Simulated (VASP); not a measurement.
# C19O2 in VASP: single point with PBEsol

Aim: the single point of C19O2 with PBEsol.

Program: VASP 6.6.1. These are calculated values, not measurements. Logs are shortened: lines on timing, memory, paths and dates and some standing lists are left out, and cuts for length are marked.

### 1 The cell of the first run

The cell holds a slab with vacuum, 21 atoms: a = 7.398 Å, b = 7.398 Å, c = 13.000 Å, α = 90.00°, β = 90.00°, γ = 120.00°.

### 2 Single point, PBEsol

The input, INCAR:

```
PREC = Accurate
ENCUT = 1000
EDIFF = 1E-6
ISMEAR = 0
SIGMA = 0.02
LREAL = Auto
LASPH = T
NELM = 120
ALGO = Normal
ISIF = 2
LWAVE = F
LCHARG = F
GGA = PS
NBANDS = 60
GGA_COMPAT = F
NELMDL = -8
```

The input, KPOINTS:

```
regular mesh
0
Gamma
  2 2 1
```

The input, POSCAR:

```
C19O2
1.0
    7.3980000000      0.0000000000      0.0000000000
   -3.6990000000      6.4068560000      0.0000000000
    0.0000000000      0.0000000000     13.0000000000
C O
19 2
Direct
    0.0016786382     -0.0124410475      0.0605727692
    0.2257262587      0.0989096680      0.0605780769
    0.0016789420      0.3209126286      0.0605075385
    0.2257214936      0.4322350932      0.0605572308
    0.0016732393      0.6542472626      0.0605929231
    0.2257322113      0.7655898619      0.0605747692
    0.3349504251     -0.0124457300      0.0605594615
    0.5589919528      0.0988917185      0.0605245385
    0.3349402389      0.3208693937      0.0605806154
    0.5589976224      0.4322185484      0.0605986154
    0.3349439548      0.6541993452      0.0605867692
    0.5590028902      0.7655272727      0.0605957692
    0.6682717568     -0.0124664890      0.0605116923
    0.8924092087      0.0989106045      0.0604804615
    0.6682757073      0.3208790708      0.0605356923
    0.8924010020      0.4322502332      0.0605346923
    0.6682872046      0.6542051203      0.0606049231
    0.8923922067      0.7655730049      0.0605895385
    0.7805321050      0.1365281193      0.3409588462
    0.5996121235      0.0650187861      0.3432103846
    0.9614621763      0.2080619574      0.3388220769
```

Potentials or basis: VASP PAW PBE potentials, release 64 (C_h, O_h).

On the command line:

```console
$ cat potpaw_PBE.64/C_h/POTCAR potpaw_PBE.64/O_h/POTCAR > POTCAR
$ mpirun -np 1 vasp_std > vasp.out
```

OUTCAR:

```text
PREC = Accurate
   ENCUT = 1000
   EDIFF = 1E-6
   ISMEAR = 0
   LREAL = Auto
   LASPH = T
   NELM = 120
   ISIF = 2
   GGA = PS
   NELMDL = -8

 ion  position               nearest neighbor table
   1  0.002  0.988  0.061-  14 1.41  18 1.42   2 1.44
   2  0.226  0.099  0.061-   7 1.41   9 1.42   1 1.44
   3  0.002  0.321  0.061-  16 1.41  14 1.42   4 1.44
   4  0.226  0.432  0.061-   9 1.41  11 1.42   3 1.44
   5  0.002  0.654  0.061-  18 1.41  16 1.42   6 1.44
   6  0.226  0.766  0.061-  11 1.41   7 1.42   5 1.44
[... 10 lines left out ...]
  17  0.668  0.654  0.061-  12 1.41  10 1.42  18 1.44
  18  0.892  0.766  0.061-   5 1.41   1 1.42  17 1.44
  19  0.781  0.137  0.341-  20 1.17  21 1.17
  20  0.600  0.065  0.343-  19 1.17
  21  0.961  0.208  0.339-  19 1.17

  LATTYP: Found a hexagonal cell.
 ALAT       =     7.3980000000
 C/A-ratio  =     1.7572316842

  Lattice vectors:

 A1 = (   7.3980000000,   0.0000000000,   0.0000000000)
 A2 = (  -3.6990000000,   6.4068560000,   0.0000000000)
 A3 = (   0.0000000000,   0.0000000000,  13.0000000000)

Analysis of symmetry for initial positions (statically):
=====================================================================
 Subroutine PRICEL returns:
 Original cell was already a primitive cell.

 Routine SETGRP: Setting up the symmetry group for a
 hexagonal supercell.

 Subroutine GETGRP returns: Found  1 space group operations
 (whereof  1 operations were pure point group operations)
 out of a pool of 24 trial point group operations.

The static configuration has the point symmetry C_1 .

Analysis of symmetry for dynamics (positions and initial velocities):
=====================================================================
 Subroutine PRICEL returns:
 Original cell was already a primitive cell.

 Routine SETGRP: Setting up the symmetry group for a
 hexagonal supercell.

 Subroutine GETGRP returns: Found  1 space group operations
 (whereof  1 operations were pure point group operations)
 out of a pool of 24 trial point group operations.

The dynamic configuration has the point symmetry C_1 .

 Subroutine INISYM returns: Found  1 space group operations
 (whereof  1 operations are pure point group operations),
 and found     1 'primitive' translations

[... 112 lines left out ...]
   LREAL  =      T    real-space projection
   EDIFFG = 0.1E-04   stopping-criterion for IOM
   NSW    =      0    number of steps for IOM
   IBRION =     -1    ionic relax: 0-MD 1-quasi-New 2-CG
   NFREE  =      0    steps in history (QN), initial steepest desc. (CG)
   ISIF   =      2    stress and relaxation
   ISYM   =      2    0-nonsym 1-usesym 2-fastsym
   POTIM  = 0.5000    time-step for ionic-motion
   TEBEG  =    0.0;   TEEND  =   0.0 temperature during run
   PSTRESS=    0.0 pullay stress
   NELECT =      88.0000    total number of electrons
   NUPDOWN=      -1.0000    fix difference up-down
   EMIN   =  10.00;   EMAX   =-10.00  energy-range for DOS
   EFERMI =   0.00;   METHOD = LEGACY
   ISMEAR =     0;   SIGMA  =   0.02  broadening in eV -4-tet -1-fermi 0-gaus
   EFERMI_NEDOS =   21; number of points for ismear=-14 and -15
   IALGO  =     38    algorithm
   IMIX   =      4    mixing-type and parameters
     AMIX     =   0.40;   BMIX     =  1.00
     AMIX_MAG =   1.60;   BMIX_MAG =  1.00
  volume/ion in A,a.u.               =      29.34       198.01
  Fermi-wavevector in a.u.,A,eV,Ry     =   0.855726  1.617088  9.963102  0.732267
  Thomas-Fermi vector in A             =   1.972520
   LORBIT       =      0    0 simple, 1 ext, 2 COOP (PROOUT), +10 PAW based schemes
   GGA     = PS    functional components
   LHFCALC =     F    Hartree Fock is set to
   AEXX    =    0.0000 exact exchange contribution
   IVDW    =     0    specifies the selected vdW correction
   LEPSILON=     F    determine dielectric tensor
   LRPA    =     F    only Hartree local field effects (RPA)
 non-spin polarized calculation
 Gauss-broadening in eV      SIGMA  =   0.02
  energy-cutoff  :     1000.00
  volume of cell :      616.17
 maximum number of plane-waves:     44250
 NGX is ok and might be reduce to    80
   NGX = 39   NGY = 39   NGZ = 67

 number of electron      87.9999998 magnetization

 Free energy of the ion-electron system (eV)
  ---------------------------------------------------
  ext. energy  EPLUGINS =         0.00000000
  ---------------------------------------------------
  free energy    TOTEN  =      -197.35819836 eV

  energy without entropy =     -197.35819836  energy(sigma->0) =     -197.35819836

 E-fermi :  -1.4336     XC(G=0):  -4.0576

 val. band max:       -1.5114812177   @ k =   0.0000   0.0000   0.0000
 cond. band min:      -1.3570822812   @ k =   0.0000   0.0000   0.0000
 fundamental gap:      0.1543989365
 Fermi energy:        -1.4336156512

 k-point     1 :       0.0000    0.0000    0.0000
  band No.  band energies     occupation
      1     -26.0924      2.00000
      2     -25.0917      2.00000
      3     -20.9187      2.00000
      4     -18.3398      2.00000
      5     -18.3387      2.00000
      6     -18.3300      2.00000
[... 225 lines left out ...]
     55       3.7497      0.00000
     56       4.1565      0.00000
 [bands above 56 left out]

------------------------ aborting loop because EDIFF is reached ----------------------------------------

  FORCE on cell =-STRESS in cart. coord.  units (eV):
  Direction    XX          YY          ZZ          XY          YZ          ZX
  --------------------------------------------------------------------------------------
  -------------------------------------------------------------------------------------
  Total       -2.0420814     -3.2794460     -0.0964697      4.7696283     -0.0042431     -0.0021979
  in kB       -5.3098345     -8.5272388     -0.2508412     12.4020215     -0.0110329     -0.0057151
  external PRESSURE =      -4.6959715 kB  Pullay stress =       0.0000000 kB

 VOLUME and BASIS-vectors are now :
 -----------------------------------------------------------------------------
  energy-cutoff  :     1000.00
  volume of cell :      616.17
      direct lattice vectors                 reciprocal lattice vectors
     7.398000000  0.000000000  0.000000000     0.135171668  0.078041398  0.000000000
    -3.699000000  6.406856000  0.000000000     0.000000000  0.156082796  0.000000000
     0.000000000  0.000000000 13.000000000     0.000000000  0.000000000  0.076923077

 POSITION                                       TOTAL-FORCE (eV/Angst)
 -----------------------------------------------------------------------------------
     -3.64056      6.32715      0.78745         0.000676      0.005629     -0.002922
      1.30406      0.63370      0.78751        -0.000061     -0.006351     -0.000632
     -1.17464      2.05604      0.78660         0.000442      0.006292     -0.004052
      0.07105      2.76927      0.78724        -0.000010     -0.005603      0.001215
     -2.40768      4.19167      0.78771         0.000272      0.005486     -0.000894
     -1.16195      4.90502      0.78747        -0.000915     -0.006136      0.001218
[... 13 lines left out ...]
      4.19543      0.41657      4.46173        -0.068771     -0.030563      0.005234
      6.34328      1.33302      4.40469         0.070311      0.029987      0.002546
 -----------------------------------------------------------------------------------
    total drift:                               -0.001948      0.000191      0.000066

  FREE ENERGIE OF THE ION-ELECTRON SYSTEM (eV)
  ---------------------------------------------------
  free  energy   TOTEN  =      -197.3581983602 eV

  energy  without entropy=     -197.3581983575  energy(sigma->0) =     -197.35819836
```

stdout:

```text
POSCAR found type information on POSCAR C O
 POSCAR found :  2 types and      21 ions
 scaLAPACK will be used
 -----------------------------------------------------------------------------
|                                                                             |
|                                                                             |
|     You enforced a specific xc type in the INCAR file but a different       |
|     I HOPE YOU KNOW WHAT YOU ARE DOING!                                     |
|                                                                             |
 -----------------------------------------------------------------------------

 LDA part: xc-table for (Slater+PW92), standard interpolation
 POSCAR, INCAR and KPOINTS ok, starting setup
 FFT: planning ... GRIDC
 FFT: planning ... GRID_SOFT
 FFT: planning ... GRID
 WAVECAR not read
 entering main loop
```

Wall time 20 min (1 thread of Intel Xeon Platinum 8259CL at 2.50GHz (Skylake/Cascade Lake), shared host); peak memory 1.6 GiB.

Results:

| Quantity | Value |
| --- | --- |
| Free energy | -197.3582 eV |
| Largest force | 0.076 eV/Å |
| Band gap on the k mesh | 0.15 eV |

Forces on the atoms (eV/Å):
```
C    0.001  0.006 -0.003
C    0.000 -0.006 -0.001
C    0.000  0.006 -0.004
C    0.000 -0.006  0.001
C    0.000  0.005 -0.001
C   -0.001 -0.006  0.001
C    0.000  0.006  0.001
C   -0.001 -0.006 -0.004
C    0.001  0.007  0.001
C   -0.001 -0.005  0.000
C    0.001  0.006 -0.001
C   -0.001 -0.006 -0.001
C    0.001  0.006  0.003
C   -0.001 -0.006  0.003
C    0.000  0.007  0.002
C   -0.002 -0.006  0.002
C    0.000  0.005 -0.001
C    0.000 -0.006  0.000
C    0.000  0.000 -0.006
O   -0.069 -0.031  0.005
O    0.070  0.030  0.003
```

Caveat: the k points lie up to 0.49 Å⁻¹ apart; there is no dipole correction, which matters where the two faces differ; the PAW data sets were made with another functional, which shifts forces and pressure a little.
